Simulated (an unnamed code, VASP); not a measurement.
## Two plane-wave programs on ZnO

INCAR

```
PREC = Accurate
ENCUT = 520
EDIFF = 1E-6
ISMEAR = 0
SIGMA = 0.05
LREAL = False
LASPH = True
NELM = 60
ALGO = Normal
ISIF = 2
LWAVE = False
LCHARG = False
GGA = PE
NBANDS = 26
```

File KPOINTS:

```
regular mesh
0
Gamma
  12 12 6
```

File POSCAR:

```
ZnO
1.0
    3.5418333468      0.0000000000      0.0000000000
   -1.7709166734      3.0673176543      0.0000000000
    0.0000000000      0.0000000000      5.5048556811
Zn O
2 2
Direct
    0.3333333333      0.6666666667      0.0015026881
    0.6666666667      0.3333333333      0.5015026881
    0.3333333333      0.6666666667      0.3805973119
    0.6666666667      0.3333333333      0.8805973119
```

Input for the unnamed code:

```yaml
crystal:
  lattice:
    - [3.5418333468, 0.0, 0.0]
    - [-1.7709166734, 3.0673176543, 0.0]
    - [0.0, 0.0, 5.5048556811]
  atoms:
    - { symbol: Zn, position: [0.3333333333, 0.6666666667, 0.0015026881] }
    - { symbol: Zn, position: [0.6666666667, 0.3333333333, 0.5015026881] }
    - { symbol: O, position: [0.3333333333, 0.6666666667, 0.3805973119] }
    - { symbol: O, position: [0.6666666667, 0.3333333333, 0.8805973119] }
basis:
  ecutwfc: 420
kpoints:
  mp_grid: { grid: [12, 12, 6] }
hamiltonian:
  xc: pbe
scf:
  occupations: { method: gaussian, width: 0.05 }
output:
  forces: true
  stress: true
  eigenvalues: true
```

Change from the starting cell: strain +0.080 along x and y, +0.040 along z, atoms carried along.

Alike in both runs: task single point; functional PBE; k mesh 12 × 12 × 6; occupations gaussian, width 0.05 eV; no spin polarisation.

|  | VASP | unnamed code |
| --- | --- | --- |
| version | VASP 6.6.1 | unnamed code |
| potentials or method | VASP PAW PBE potentials, release 64 (Zn, O) | scalar-relativistic, plane waves, PAW |
| plane-wave cutoff (eV) | 520 | 420 |
| valence electrons in the cell | 36 | 36 |

```csv
,VASP,unnamed code,unnamed code less VASP
gap on the k mesh at the Fermi level (eV),0.43,0.45,+0.017
least direct gap on the mesh (eV),0.43,0.45,+0.017
pressure (GPa),-15.7,-16.1,-0.42
"traceless stress, the component that is largest in VASP (GPa)",2.56,2.44,-0.124
rms of the force components (eV/Å),0.023,0.015,-0.0082
```

Atom by atom the forces differ by 0.008 eV/Å (rms over components). The functional is the same, so the differences come from potentials, cutoffs and numerics.

Run times:

- unnamed code: 6.5 s of wall time on 2 threads of an Arm Neoverse V1, started by `dft run input.yaml --threads 2 --pin off --max-ram 5120MiB --backend cpu --events-out ev --progress --plain --runs-dir out`.

Each run was timed once on a shared host, so it is rough. A time includes anything else that the run computed. The unnamed code was a development build.
